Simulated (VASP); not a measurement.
# Br (Im-3m) in VASP: further runs

The runs below take Br through single point, relaxation of cell and atoms, with PBE.

Everything below comes from runs of VASP 6.6.1. Logs are shortened: lines on timing, memory, paths and dates and some standing lists are left out, and cuts for length are marked.

### 1 The cell of the first run

The structure is cubic, space group Im-3m (No. 229). The conventional cell has a = 3.210 Å, b = 3.210 Å, c = 3.210 Å, α = 90.00°, β = 90.00°, γ = 90.00°. Within 3.7 Å of Br (site symmetry m-3m) lie 14 Br at 2.78 to 3.21 Å.

### 2 Single point, PBE

File INCAR:

```
PREC     = Accurate       # precision mode
ENCUT    = 500            # plane-wave cutoff, eV
EDIFF    = 1E-6           # SCF threshold, eV
ISMEAR   = -1             # smearing method
SIGMA    = 0.08           # smearing width, eV
LREAL    = F              # projectors in reciprocal space
LASPH    = T              # aspherical terms in the spheres
NELM     = 120            # most SCF steps
ALGO     = Normal         # electronic algorithm
ISIF     = 2              # what is computed and relaxed
LWAVE    = F              # write WAVECAR
LCHARG   = F              # write CHGCAR
GGA      = PE             # functional
NBANDS   = 10             # bands
GGA_COMPAT= F
```

File KPOINTS:

```
Automatic mesh
0
Gamma
  17 17 17
```

File POSCAR:

```
Br
1.0
   -1.6047508995      1.6047508995      1.6047508995
    1.6047508995     -1.6047508995      1.6047508995
    1.6047508995      1.6047508995     -1.6047508995
Br
1
Direct
    0.0000000000      0.0000000000      0.0000000000
```

Potentials or basis: VASP PAW PBE potentials, release 64 (Br).

Launch:

```bash
cat potpaw_PBE.64/Br/POTCAR > POTCAR
mpirun -np 1 vasp_std > vasp.out
```

OUTCAR:

```text
PREC = Accurate
   ENCUT = 500
   EDIFF = 1E-6
   ISMEAR = -1
   LREAL = F
   LASPH = T
   NELM = 120
   ISIF = 2
   GGA = PE

 ion  position               nearest neighbor table
   1  0.000  0.000  0.000-

  LATTYP: Found a body centered cubic cell.
 ALAT       =     3.2095017990

  Lattice vectors:

 A1 = (  -1.6047508995,   1.6047508995,   1.6047508995)
 A2 = (   1.6047508995,  -1.6047508995,   1.6047508995)
 A3 = (   1.6047508995,   1.6047508995,  -1.6047508995)

Analysis of symmetry for initial positions (statically):
=====================================================================
 Subroutine PRICEL returns:
 Original cell was already a primitive cell.

 Routine SETGRP: Setting up the symmetry group for a
 body centered cubic supercell.

 Subroutine GETGRP returns: Found 48 space group operations
 (whereof 48 operations were pure point group operations)
 out of a pool of 48 trial point group operations.

The static configuration has the point symmetry O_h .

Analysis of symmetry for dynamics (positions and initial velocities):
=====================================================================
 Subroutine PRICEL returns:
 Original cell was already a primitive cell.

 Routine SETGRP: Setting up the symmetry group for a
 body centered cubic supercell.

 Subroutine GETGRP returns: Found 48 space group operations
 (whereof 48 operations were pure point group operations)
 out of a pool of 48 trial point group operations.

The dynamic configuration has the point symmetry O_h .

 Subroutine INISYM returns: Found 48 space group operations
 (whereof 48 operations are pure point group operations),
 and found     1 'primitive' translations

----------------------------------------------------------------------------------------

                                     Primitive cell

  volume of cell :      16.5304

  direct lattice vectors                    reciprocal lattice vectors
    -1.604750899  1.604750899  1.604750899     0.000000000  0.311574837  0.311574837
     1.604750899 -1.604750899  1.604750899     0.311574837  0.000000000  0.311574837
     1.604750899  1.604750899 -1.604750899     0.311574837  0.311574837  0.000000000

  length of vectors
     2.779510091  2.779510091  2.779510091     0.440633360  0.440633360  0.440633360

  position of ions in fractional coordinates (direct lattice)
     0.000000000  0.000000000  0.000000000

  ion indices of the primitive-cell ions
   primitive index   ion index
                 1           1

----------------------------------------------------------------------------------------

 KPOINTS: Automatic mesh

Automatic generation of k-mesh.
 Grid dimensions read from file:
 generate k-points for:   17   17   17

 Generating k-lattice:

  Cartesian coordinates                     Fractional coordinates (reciprocal lattice)
     0.000000000  0.018327932  0.018327932     0.058823529  0.000000000  0.000000000
     0.018327932  0.000000000  0.018327932     0.000000000  0.058823529  0.000000000
     0.018327932  0.018327932  0.000000000     0.000000000  0.000000000  0.058823529

  Length of vectors
     0.025919609  0.025919609  0.025919609

  Shift w.r.t. Gamma in fractional coordinates (k-lattice)
     0.000000000  0.000000000  0.000000000

 Subroutine IBZKPT returns following result:
 ===========================================

 Found    165 irreducible k-points:

 Following reciprocal coordinates:
            Coordinates               Weight
  0.000000  0.000000  0.000000      1.000000
  0.058824  0.000000  0.000000     12.000000
  0.117647  0.000000  0.000000     12.000000
  0.176471  0.000000  0.000000     12.000000
  0.235294  0.000000  0.000000     12.000000
  0.294118  0.000000  0.000000     12.000000
[... 16 lines left out ...]
  0.411765  0.117647  0.000000     48.000000
  0.176471  0.176471  0.000000     24.000000
 [... further k-points ...]
   k-points           NKPTS =    165   k-points in BZ     NKDIM =    165   number of bands    NBANDS=     10
   number of dos      NEDOS =    301   number of ions     NIONS =      1
   total plane-waves  NPLWV =   8000
   dimension x,y,z NGX =    20 NGY =   20 NGZ =   20
   dimension x,y,z NGXF=    40 NGYF=   40 NGZF=   40
   ions per type =               1
   NGX,Y,Z   is equivalent  to a cutoff of  11.96, 11.96, 11.96 a.u.
   NGXF,Y,Z  is equivalent  to a cutoff of  23.92, 23.92, 23.92 a.u.
 SYSTEM =  unknown system
   PREC   = accura    normal or accurate (medium, high low for compatibility)
   ISTART =      0    job   : 0-new  1-cont  2-samecut
   ICHARG =      2    charge: 1-file 2-atom 10-const
   ISPIN  =      1    spin polarized calculation?
   LNONCOLLINEAR =      F non collinear calculations
   LSORBIT =      F    spin-orbit coupling
   LASPH  =      T    aspherical Exc in radial PAW
   ENCUT  =  500.0 eV  36.75 Ry    6.06 a.u.   5.07  5.07  5.07*2*pi/ulx,y,z
   NELM   =    120;   NELMIN=  2; NELMDL= -5     # of ELM steps
   EDIFF  = 0.1E-05   stopping-criterion for ELM
   LREAL  =      F    real-space projection
   EDIFFG = 0.1E-04   stopping-criterion for IOM
   NSW    =      0    number of steps for IOM
   IBRION =     -1    ionic relax: 0-MD 1-quasi-New 2-CG
   NFREE  =      0    steps in history (QN), initial steepest desc. (CG)
   ISIF   =      2    stress and relaxation
   ISYM   =      2    0-nonsym 1-usesym 2-fastsym
   POTIM  = 0.5000    time-step for ionic-motion
   TEBEG  =    0.0;   TEEND  =   0.0 temperature during run
   PSTRESS=    0.0 pullay stress
   NELECT =       7.0000    total number of electrons
   NUPDOWN=      -1.0000    fix difference up-down
   EMIN   =  10.00;   EMAX   =-10.00  energy-range for DOS
   EFERMI =   0.00;   METHOD = LEGACY
   ISMEAR =    -1;   SIGMA  =   0.08  broadening in eV -4-tet -1-fermi 0-gaus
   EFERMI_NEDOS =   21; number of points for ismear=-14 and -15
   IALGO  =     38    algorithm
   IMIX   =      4    mixing-type and parameters
     AMIX     =   0.40;   BMIX     =  1.00
     AMIX_MAG =   1.60;   BMIX_MAG =  1.00
  volume/ion in A,a.u.               =      16.53       111.55
  Fermi-wavevector in a.u.,A,eV,Ry     =   1.229362  2.323158 20.562915  1.511332
  Thomas-Fermi vector in A             =   2.364252
   LORBIT       =      0    0 simple, 1 ext, 2 COOP (PROOUT), +10 PAW based schemes
   GGA     = PE    functional components
   LHFCALC =     F    Hartree Fock is set to
   AEXX    =    0.0000 exact exchange contribution
   IVDW    =     0    specifies the selected vdW correction
   LEPSILON=     F    determine dielectric tensor
   LRPA    =     F    only Hartree local field effects (RPA)
 non-spin polarized calculation
  energy-cutoff  :      500.00
  volume of cell :       16.53
 maximum number of plane-waves:       430
   NGX = 11   NGY = 11   NGZ = 11

 number of electron       7.0000001 magnetization

 Free energy of the ion-electron system (eV)
  ---------------------------------------------------
  ext. energy  EPLUGINS =         0.00000000
  ---------------------------------------------------
  free energy    TOTEN  =        -0.09501519 eV

  energy without entropy =       -0.07657105  energy(sigma->0) =       -0.08579312

 E-fermi :   8.0119     XC(G=0): -11.6109

 val. band max:        7.9807921194   @ k =   0.3529   0.1765   0.0000
 cond. band min:       8.0279289440   @ k =  -0.1176   0.1176   0.0588
 fundamental gap:      0.0471368246
 Fermi energy:         8.0118867002

 k-point     1 :       0.0000    0.0000    0.0000
  band No.  band energies     occupation
      1     -11.6944      2.00000
      2       9.8618      0.00000
      3       9.8618      0.00000
      4       9.8618      0.00000
      5      20.0814      0.00000
      6      20.7409      0.00000
      7      20.7409      0.00000
      8      20.7409      0.00000
      9      24.2922      0.00000
     10      24.2922      0.00000

 k-point     2 :       0.0588    0.0000    0.0000
  band No.  band energies     occupation
      1     -11.6112      2.00000
      2       9.3584      0.00000
      3       9.6903      0.00000
      4       9.8326      0.00000
      5      20.2347      0.00000
      6      20.4029      0.00000
      7      20.8235      0.00000
      8      21.0937      0.00000
      9      23.4674      0.00000
     10      24.0140      0.00000

 k-point     3 :       0.1176    0.0000    0.0000
  band No.  band energies     occupation
      1     -11.3634      2.00000
      2       8.0811      0.59252
      3       9.2411      0.00000
      4       9.7481      0.00000
      5      19.4572      0.00000
      6      19.6374      0.00000
      7      21.8822      0.00000
      8      22.0850      0.00000
      9      23.0809      0.00000
     10      23.6076      0.00000

 k-point     4 :       0.1765    0.0000    0.0000
  band No.  band energies     occupation
      1     -10.9575      2.00000
      2       6.4150      2.00000
      3       8.6505      0.00068
      4       9.6176      0.00000
      5      18.2627      0.00000
      6      18.7747      0.00000
      7      22.7269      0.00000
      8      23.4078      0.00000
      9      23.5768      0.00000
     10      24.1398      0.00000

 k-point     5 :       0.2353    0.0000    0.0000
  band No.  band energies     occupation
      1     -10.4072      2.00000
      2       4.6213      2.00000
      3       8.0390      0.83242
      4       9.4575      0.00000
      5      17.1346      0.00000
      6      17.9741      0.00000
      7      23.3257      0.00000
      8      23.4944      0.00000
      9      25.4442      0.00000
     10      25.9958      0.00000

 k-point     6 :       0.2941    0.0000    0.0000
  band No.  band energies     occupation
      1      -9.7382      2.00000
      2       2.8606      2.00000
      3       7.4868      1.99718
      4       9.2896      0.00000
      5      16.2070      0.00000
      6      17.3001      0.00000
      7      23.8774      0.00000
      8      24.0718      0.00000
      9      27.5987      0.00000
     10      27.8652      0.00000
[... 183 lines left out ...]
 k-point    21 :       0.2941    0.1176    0.0000
  band No.  band energies     occupation
      1      -8.8036      2.00000
      2       1.3771      2.00000
      3       6.0259      2.00000
      4       8.4704      0.00646
      5      16.3719      0.00000
      6      18.0085      0.00000
      7      22.8014      0.00000
      8      26.6809      0.00000
      9      27.7076      0.00000
     10      30.0497      0.00000

 k-point    22 :       0.3529    0.1176    0.0000
  band No.  band energies     occupation
      1      -8.1295      2.00000
      2       0.1771      2.00000
      3       5.6312      2.00000
      4       8.3206      0.04130
      5      15.9772      0.00000
      6      17.8412      0.00000
      7      23.5592      0.00000
      8      26.8736      0.00000
      9      28.8154      0.00000
     10      30.5210      0.00000

 k-point    23 :       0.4118    0.1176    0.0000
  band No.  band energies     occupation
      1      -7.6876      2.00000
      2      -0.5376      2.00000
      3       5.4337      2.00000
      4       8.2412      0.10772
      5      15.7775      0.00000
      6      17.7531      0.00000
      7      24.5219      0.00000
      8      25.8793      0.00000
      9      29.8120      0.00000
     10      31.1085      0.00000

 k-point    24 :       0.1765    0.1765    0.0000
  band No.  band energies     occupation
      1      -9.5891      2.00000
      2       3.2119      2.00000
      3       6.3199      2.00000
      4       8.5770      0.00171
      5      17.3511      0.00000
      6      18.6376      0.00000
      7      22.9594      0.00000
      8      23.1622      0.00000
      9      27.2854      0.00000
     10      29.7896      0.00000

 [... further k-points ...]

------------------------ aborting loop because EDIFF is reached ----------------------------------------

  FORCE on cell =-STRESS in cart. coord.  units (eV):
  Direction    XX          YY          ZZ          XY          YZ          ZX
  --------------------------------------------------------------------------------------
  -------------------------------------------------------------------------------------
  Total        4.8556055      4.8556055      4.8556055      0.0000000      0.0000000      0.0000000
  in kB      470.6207861    470.6207861    470.6207861      0.0000000      0.0000000      0.0000000
  external PRESSURE =     470.6207861 kB  Pullay stress =       0.0000000 kB

 VOLUME and BASIS-vectors are now :
 -----------------------------------------------------------------------------
  energy-cutoff  :      500.00
  volume of cell :       16.53
      direct lattice vectors                 reciprocal lattice vectors
    -1.604750899  1.604750899  1.604750899     0.000000000  0.311574837  0.311574837
     1.604750899 -1.604750899  1.604750899     0.311574837  0.000000000  0.311574837
     1.604750899  1.604750899 -1.604750899     0.311574837  0.311574837  0.000000000

 POSITION                                       TOTAL-FORCE (eV/Angst)
 -----------------------------------------------------------------------------------
      0.00000      0.00000      0.00000         0.000000      0.000000     -0.000000
 -----------------------------------------------------------------------------------
    total drift:                                0.000000      0.000000     -0.000000

  FREE ENERGIE OF THE ION-ELECTRON SYSTEM (eV)
  ---------------------------------------------------
  free  energy   TOTEN  =        -0.0950151883 eV

  energy  without entropy=       -0.0765710492  energy(sigma->0) =       -0.08579312
```

Run time: 12 s. Hardware: 1 thread of Intel Xeon 8481C, shared host; peak memory 0.14 GiB.

What came out:

- Free energy: -0.0950 eV
- Pressure: 47.1 GPa
- Band gap on the k mesh: zero (an odd number of electrons rules out a gap without spin polarisation)

Caveat: the cell stands under pressure; an odd number of electrons without spin polarisation forces a metal; a magnetic or distorted state may lie lower.

(Part 1 of 2 ends here.)

The gap in the log of VASP goes by the Fermi energy; the results here count the filled bands.